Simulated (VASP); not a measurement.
Write the native input for VASP 6.6.1 that does the following.

| Property | Result |
| --- | --- |
| Task | single point |
| Functional | LDA |
| Potentials or basis | VASP PAW LDA potentials, release 64 (Ir) |
| Cutoff | 520 eV |
| k mesh | 18 × 18 × 10 |
| Occupations | gaussian, width 0.15 eV |
| Spin | no spin polarisation |
| Dipole correction | no |
| Further INCAR settings | ALGO = Fast; EDIFF = 1e-07; NBANDS = 16 |

The structure of Ir lies in POSCAR:

```
Ir
1.0
    2.6782000000      0.0000000000      0.0000000000
   -1.3391000000      2.3193892364      0.0000000000
    0.0000000000      0.0000000000      4.7371000000
Ir
2
Direct
    0.6666666667      0.3333333333      0.7500000000
    0.3333333333      0.6666666667      0.2500000000
```

This isn't the form of Ir at room conditions, which is fcc.

One way to write it, as run:

INCAR

```
SYSTEM = Ir
  PREC = Accurate
  ENCUT = 520
  EDIFF = 1E-7
  ISMEAR = 0
  SIGMA = 0.15
  LREAL = .FALSE.
  LASPH = .TRUE.
  NELM = 80
  ALGO = Fast
  ISIF = 2
  LWAVE = .FALSE.
  LCHARG = .TRUE.
  LELF = .TRUE.
  LVHAR = .TRUE.
  NBANDS = 16
```

KPOINTS

```
Automatic mesh
0
G
  18 18 10
  0 0 0
```

Potentials or basis: VASP PAW LDA potentials, release 64 (Ir).

Run with:

```bash
$ cat potpaw_LDA.64/Ir/POTCAR > POTCAR
$ mpirun -np 1 vasp_std > vasp.out
```

Results of the run:

* Pressure: -14.9 GPa
* Band gap on the k mesh: zero (bands 9 and 10 overlap by 3.43 eV)

Caveat: the stress differs along the axes, from -34 to -6 GPa; spin-orbit coupling is left out, which moves the levels of the heavy elements.

Run time: 65 s on 1 thread of Intel(R) Xeon(R) 6975P-C (Granite Rapids) (shared host), peak memory 0.2 GiB.
